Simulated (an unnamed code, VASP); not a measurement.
**GaP in VASP and in the unnamed code**

The input INCAR:

```
SYSTEM = GaP
PREC     = Accurate       ! precision mode
ENCUT    = 520            ! plane-wave cutoff, eV
EDIFF    = 1E-7           ! SCF threshold, eV
ISMEAR   = 0              ! smearing method
SIGMA    = 0.05           ! smearing width, eV
LREAL    = .False.        ! projectors in reciprocal space
LASPH    = .True.         ! aspherical terms in the spheres
NELM     = 80             ! most SCF steps
ALGO     = Normal         ! electronic algorithm
ISIF     = 2              ! what is computed and relaxed
LWAVE    = .False.        ! write WAVECAR
LCHARG   = .True.         ! write CHGCAR
LELF     = .True.         ! ELF
LVHAR    = .True.       
NBANDS   = 26             ! bands
```

The input KPOINTS:

```
regular mesh
0
Gamma
  9 9 9
  0 0 0
```

Contents of POSCAR:

```
GaP
1.0
    1.9397908950      1.1199387954      5.7057009385
   -1.9397908950      1.1199387954      5.7057009385
    0.0000000000     -2.2398775908      5.7057009385
Ga P
2 2
Direct
    0.4359784395      0.4359784395      0.4359784395
    0.5640215605      0.5640215605      0.5640215605
    0.0580350955      0.0580350955      0.0580350955
    0.9419649045      0.9419649045      0.9419649045
```

Input for the unnamed code:

```yaml
crystal:
  lattice:
    - [1.939790895, 1.1199387954, 5.7057009385]
    - [-1.939790895, 1.1199387954, 5.7057009385]
    - [0.0, -2.2398775908, 5.7057009385]
  atoms:
    - { symbol: Ga, position: [0.4359784395, 0.4359784395, 0.4359784395] }
    - { symbol: Ga, position: [0.5640215605, 0.5640215605, 0.5640215605] }
    - { symbol: P, position: [0.0580350955, 0.0580350955, 0.0580350955] }
    - { symbol: P, position: [0.9419649045, 0.9419649045, 0.9419649045] }
basis:
  ecutwfc: 420
kpoints:
  mp_grid: { grid: [9, 9, 9] }
hamiltonian:
  xc: lda
  pseudopotentials: { kind: paw, paw: { folder: soft_1 } }
scf:
  occupations: { method: gaussian, width: 0.05 }
output:
  forces: true
  stress: true
  eigenvalues: true
  write_density: true
  write_potential: true
  elf: true
  volumetric_format: npy
```

Alike in both runs: task single point; functional LDA; k mesh 9 × 9 × 9; occupations gaussian, width 0.05 eV; no spin polarisation.

```csv
,VASP,unnamed code
version,VASP 6.6.1,unnamed code
potentials or method,"VASP PAW LDA potentials, release 64 (Ga_d, P)","scalar-relativistic, plane waves, PAW"
plane-wave cutoff (eV),520,420
valence electrons in the cell,36,36
```

```tsv
	VASP	unnamed code	unnamed code less VASP
gap on the k mesh at the Fermi level (eV)	0.29	0.29	-0.006
least direct gap on the mesh (eV)	0.30	0.29	-0.007
pressure (GPa)	9.0	8.9	-0.05
traceless stress, the component that is largest in VASP (GPa)	24.05	24.15	+0.106
rms of the force components (eV/Å)	1.416	1.445	+0.0287
```

The unnamed code warns that its potentials were made for another functional, while VASP's fit it. LDA's correlation is that of Perdew and Zunger in VASP and of Perdew and Wang (1992) in the unnamed code. Atom by atom the forces differ by 0.042 eV/Å (rms over components).

Time and hardware:

- unnamed code: 9.4 s of wall time on 1 thread of an Intel Xeon Platinum 8259CL (Skylake/Cascade Lake), started by `dft run input.yaml --threads 1 --pin off --max-ram 2048MiB --backend cpu --events-out ev --progress --plain --runs-dir out`.

Each time is that of a single run on a host shared with other jobs, which can slow it. A run may also have computed things that aren't shown. The unnamed code was a development build. These times show the scale of the cost.
